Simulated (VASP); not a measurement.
Wanted: the native input for a VASP 6.6.1 run.

```yaml
Task: relaxation of the atoms
Functional: PBE
Dispersion: D3(BJ)
Potentials_or_basis: VASP PAW PBE potentials, release 64 (Al)
Cutoff: 520 eV
k_mesh: 6 × 6 × 1
Occupations: gaussian, width 0.1 eV
Spin: no spin polarisation
Dipole_correction: yes
Atoms_held_fixed_from_0: "[0, 1, 2, 3]"
Further_INCAR_settings: ALGO = Normal; EDIFF = 1e-06; IBRION = 2; EDIFFG = -0.03; NSW = 90
```

The structure of Al lies in POSCAR:

```
Al
1.0
    5.6324246419      0.0000000000      0.0000000000
   -2.8162123210      4.8778228248      0.0000000000
    0.0000000000      0.0000000000     21.5988554625
Al
12
Selective dynamics
Direct
    0.3333333333      0.1666666667      0.3935393713  F F F
    0.3333333333      0.6666666667      0.3935393713  F F F
    0.8333333333      0.1666666667      0.3935393713  F F F
    0.8333333333      0.6666666667      0.3935393713  F F F
    0.6666666667      0.3333333333      0.5000000000  T T T
    0.6666666667      0.8333333333      0.5000000000  T T T
    0.1666666667      0.3333333333      0.5000000000  T T T
    0.1666666667      0.8333333333      0.5000000000  T T T
    0.0000000000      0.5000000000      0.6064606287  T T T
    0.0000000000      0.0000000000      0.6064606287  T T T
    0.5000000000      0.5000000000      0.6064606287  T T T
    0.5000000000      0.0000000000      0.6064606287  T T T
```

These files were run (other wordings do the same):

INCAR

```
PREC = Accurate
ENCUT = 520
EDIFF = 1E-6
ISMEAR = 0
SIGMA = 0.1
LREAL = F
LASPH = T
NELM = 100
ALGO = Normal
ISIF = 2
LWAVE = F
LCHARG = F
LDIPOL = T
IDIPOL = 3
DIPOL = 0.5 0.5 0.500
GGA = PE
IVDW = 12
IBRION = 2
NSW = 90
EDIFFG = -0.03
```

KPOINTS

```
regular mesh
0
Gamma
  6 6 1
```

Potentials or basis: VASP PAW PBE potentials, release 64 (Al).

Command:

```console
$ cat potpaw_PBE.64/Al/POTCAR > POTCAR
$ mpirun -np 1 vasp_std > vasp.out
```

It gave:

- Energy gained by relaxing: 0.1 meV/atom
- Ionic steps: 3
- Band gap on the k mesh: zero (bands 18 and 19 overlap by 0.96 eV)
- Dispersion energy per atom: -0.237 eV

Run time: 11 min on 1 thread of Intel Xeon 8481C, with other jobs on the host, peak memory 0.67 GiB.
